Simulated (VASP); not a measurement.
The system is SnO.

```xyz
8
Lattice="2.7369 -2.7378 0.0000 2.7369 2.7378 0.0000 0.0000 0.0000 10.2220" Properties=species:S:1:pos:R:3 pbc="T T T"
Sn    2.7369   -1.2952    8.8303
Sn    2.7369    1.2952    1.3916
Sn    2.7369   -1.4426    3.7193
Sn    2.7369    1.4426    6.5026
O     1.3685   -0.0654    2.5555
O     4.1054    0.0654    7.6665
O     1.3685    0.0654    7.6665
O     4.1054   -0.0654    2.5555
```

Base run:

* Program: VASP 6.6.1
* Functional: PBE
* Potentials or basis: VASP PAW PBE potentials, release 64 (Sn_d, O)
* Cutoff: 520 eV
* k mesh: 4 × 4 × 2
* Occupations: gaussian, width 0.02 eV
* Spin: no spin polarisation

Its results: pressure -0.2 GPa; largest force 0.050 eV/Å.

Task: The run is repeated on the same cell with these changes: k mesh from 4 × 4 × 2 to 1 × 1 × 1. What comes out?

Result: Pressure 9.8 GPa; largest force 2.372 eV/Å.

Caveats: some runs use coarse meshes; forces of over 1 eV/Å act on the atoms, so gaps and moduli don't describe the material at rest (at least some runs).

Run times: of two timed runs behind this (PBE single point; inputs of 8 atoms), the shorter needed 24 s of wall time and the longer 2.1 min, on one MPI rank of Intel Xeon Platinum 8488C (Sapphire Rapids). Launch command of the longer: `mpirun -np 1 vasp_std > vasp.out`. The hosts were shared with other jobs, which can slow a run.
